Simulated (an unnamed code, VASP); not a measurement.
**Two plane-wave programs on Al2Pt**

```xyz
6
Lattice="5.5290 0.0000 0.0000 0.0000 5.7482 0.0000 0.0000 0.0000 3.8807" Properties=species:S:1:pos:R:3 pbc="T T T"
Al    2.7645    1.3249    2.3858
Al    2.7645    4.4233    2.3858
Al    0.0000    4.4233    2.3858
Al    5.5290    1.3249    2.3858
Pt    0.0000    2.8741    0.4454
Pt    2.7645    2.8741    0.4454
```

Alike in both runs: functional PBE; k mesh 4 × 3 × 4; occupations gaussian, width 0.2 eV; no spin polarisation.

The unnamed code relaxed the structure, and its values are those at the end. VASP's run is a single point on that final structure, the one shown.

|  | VASP | unnamed code |
| --- | --- | --- |
| version | VASP 6.6.1 | unnamed code |
| potentials or method | VASP PAW PBE potentials, release 64 (Al, Pt) | scalar-relativistic, plane waves, PAW |
| plane-wave cutoff (eV) | 500 | 420 |
| valence electrons in the cell | 32 | 48 |

The unnamed code gave:

- gap on the k mesh at the Fermi level (eV): none
- pressure (GPa): -0.1
- rms of the force components (eV/Å): 0.009

Problem. Which values does VASP return?

Solution. gap on the k mesh at the Fermi level (eV): none; pressure (GPa): -0.2; rms of the force components (eV/Å): 0.008.

A gap of «none» marks a metal or a gap that the smearing closes. VASP's potentials hold 32 valence electrons a cell and the unnamed code's 48, so a difference there can come from the potentials and not from the codes.

The k mesh is coarse, so the values compare programs but aren't converged. Neither program's run includes spin-orbit coupling.

Run times:

- unnamed code: 27 s of wall time on 1 thread of an AMD EPYC 9R45 (Zen 5), started by `dft run input.yaml --threads 1 --pin off --max-ram 2560MiB --backend cpu --events-out ev --progress --plain --runs-dir out`.

Each run was timed once on a host shared with other jobs, which can slow it. The unnamed code's time covers its whole relaxation, of 13 steps. The unnamed code was a development build. These times show the scale of the cost.
